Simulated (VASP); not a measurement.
Here is a VASP 6.6.1 calculation.

INCAR

```
SYSTEM = SnSe2
  PREC = Accurate
  ENCUT = 520
  EDIFF = 1E-6
  ISMEAR = 0
  SIGMA = 0.05
  LREAL = .False.
  LASPH = .True.
  NELM = 100
  ALGO = Normal
  ISIF = 2
  LWAVE = .False.
  LCHARG = .False.
  LDIPOL = .True.
  IDIPOL = 3
  DIPOL = 0.5 0.5 0.500
  GGA = PE
  IVDW = 12
  IBRION = 2
  NSW = 60
  EDIFFG = -0.04
```

KPOINTS

```
Automatic mesh
0
Gamma
  9 9 1
  0 0 0
```

The input POSCAR:

```
SnSe2
1.0
    3.8244691777      0.0000000000      0.0000000000
   -1.9122345888      3.3120874638      0.0000000000
    0.0000000000      0.0000000000     23.2019717807
Se Sn
2 1
Direct
    0.6666666667      0.3333333333      0.4309978520
    0.3333333333      0.6666666667      0.5690021480
    0.0000000000      0.0000000000      0.5000000091
```

Potentials or basis: VASP PAW PBE potentials, release 64 (Se, Sn_d).

Launch:

```console
$ cat potpaw_PBE.64/Se/POTCAR potpaw_PBE.64/Sn_d/POTCAR > POTCAR
$ mpirun -np 1 vasp_std > vasp.out
```

Problem. What does it give for the band gap on the k mesh?

Solution. 0.82 eV (least direct gap 1.16 eV).

Problem. Estimate the dispersion energy per atom.

Solution. -0.253 eV.

Final structure:
```xyz
3
Lattice="3.8245 0.0000 0.0000 -1.9122 3.3121 0.0000 0.0000 0.0000 23.2020" Properties=species:S:1:pos:R:3 pbc="T T T"
Se    1.9122    1.1040   10.0000
Se    0.0000    2.2081   13.2020
Sn    0.0000    0.0000   11.6010
```

Caveat: the relaxation stopped at its first step, so nothing moved; spin-orbit coupling is left out, which moves the levels of the heavy elements.

Time and hardware: the PBE+D3(BJ) relaxation behind this (3 atoms in its input) took 1.8 min (wall time) on one MPI rank of Intel Xeon 8481C. The host was shared with other jobs.
